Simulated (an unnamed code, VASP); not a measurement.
Cu12H in VASP and in the unnamed code

Contents of INCAR:

```
  PREC = Accurate
  ENCUT = 520
  EDIFF = 1E-6
  ISMEAR = 0
  SIGMA = 0.1
  LREAL = False
  LASPH = True
  NELM = 60
  ALGO = Normal
  ISIF = 2
  LWAVE = False
  LCHARG = False
  LDIPOL = True
  IDIPOL = 3
  DIPOL = 0.5 0.5 0.295
  GGA = PE
  IVDW = 12
  NBANDS = 78
```

KPOINTS

```
regular mesh
0
Gamma
  5 5 1
```

The input POSCAR:

```
Cu12H
1.0
    5.0378287988      0.0000000000      0.0000000000
    0.0000000000      5.0378287988      0.0000000000
    0.0000000000      0.0000000000     20.6622829064
Cu H
12 1
Direct
    0.2500000000      0.2500000000      0.1935894508
    0.2500000000      0.7500000000      0.1935894508
    0.7500000000      0.2500000000      0.1935894508
    0.7500000000      0.7500000000      0.1935894508
    0.0000000000      0.0000000000      0.2797919997
    0.0000000000      0.5000000000      0.2797919997
    0.5000000000      0.0000000000      0.2797919997
    0.5000000000      0.5000000000      0.2797919997
    0.2500000000      0.2500000000      0.3659945486
    0.2500000000      0.7500000000      0.3659945486
    0.7500000000      0.2500000000      0.3659945486
    0.7500000000      0.7500000000      0.3659945486
    0.3333333333      0.5000000000      0.4724687466
```

Input for the unnamed code:

```yaml
crystal:
  lattice:
    - [5.0378287988, 0.0, 0.0]
    - [0.0, 5.0378287988, 0.0]
    - [0.0, 0.0, 20.6622829064]
  atoms:
    - { symbol: Cu, position: [0.25, 0.25, 0.1935894508] }
    - { symbol: Cu, position: [0.25, 0.75, 0.1935894508] }
    - { symbol: Cu, position: [0.75, 0.25, 0.1935894508] }
    - { symbol: Cu, position: [0.75, 0.75, 0.1935894508] }
    - { symbol: Cu, position: [0.0, 0.0, 0.2797919997] }
    - { symbol: Cu, position: [0.0, 0.5, 0.2797919997] }
    - { symbol: Cu, position: [0.5, 0.0, 0.2797919997] }
    - { symbol: Cu, position: [0.5, 0.5, 0.2797919997] }
    - { symbol: Cu, position: [0.25, 0.25, 0.3659945486] }
    - { symbol: Cu, position: [0.25, 0.75, 0.3659945486] }
    - { symbol: Cu, position: [0.75, 0.25, 0.3659945486] }
    - { symbol: Cu, position: [0.75, 0.75, 0.3659945486] }
    - { symbol: H, position: [0.3333333333, 0.5, 0.4724687466] }
basis:
  ecutwfc: 420
kpoints:
  mp_grid: { grid: [5, 5, 1] }
hamiltonian:
  xc: pbe
  pseudopotentials: { kind: paw, paw: { folder: soft_1 } }
  dispersion: d3bj
scf:
  occupations: { method: gaussian, width: 0.1 }
output:
  forces: true
  eigenvalues: true
efield:
  axis: 3
  dipole_correction: true
  ramp_width: 0.04
```

Alike in both runs: task single point; functional PBE; dispersion D3(BJ); k mesh 5 × 5 × 1; occupations gaussian, width 0.1 eV; no spin polarisation.

```csv
,VASP,unnamed code
version,VASP 6.6.1,unnamed code
potentials or method,"VASP PAW PBE potentials, release 64 (Cu, H)","scalar-relativistic, plane waves, PAW"
plane-wave cutoff (eV),520,420
valence electrons in the cell,133,229
```

|  | VASP | unnamed code | unnamed code less VASP |
| --- | --- | --- | --- |
| gap on the k mesh at the Fermi level (eV) | none | none | - |
| rms of the force components (eV/Å) | 0.337 | 0.334 | -0.0033 |

Atom by atom the forces differ by 0.015 eV/Å (rms over components). A gap of «none» marks a metal or a gap that the smearing closes. VASP's potentials hold 133 valence electrons a cell and the unnamed code's 229, so a difference there can come from the potentials and not from the codes.

Cost of the runs:

- unnamed code: 34 s of wall time on 4 threads of an Arm Neoverse V1, started by `dft run input.yaml --threads 4 --pin off --max-ram 12288MiB --backend cpu --events-out ev --progress --plain --runs-dir out`.

Each run was timed once on a host shared with other jobs, which can slow it. A run may also have computed things that aren't shown. The unnamed code was a development build.
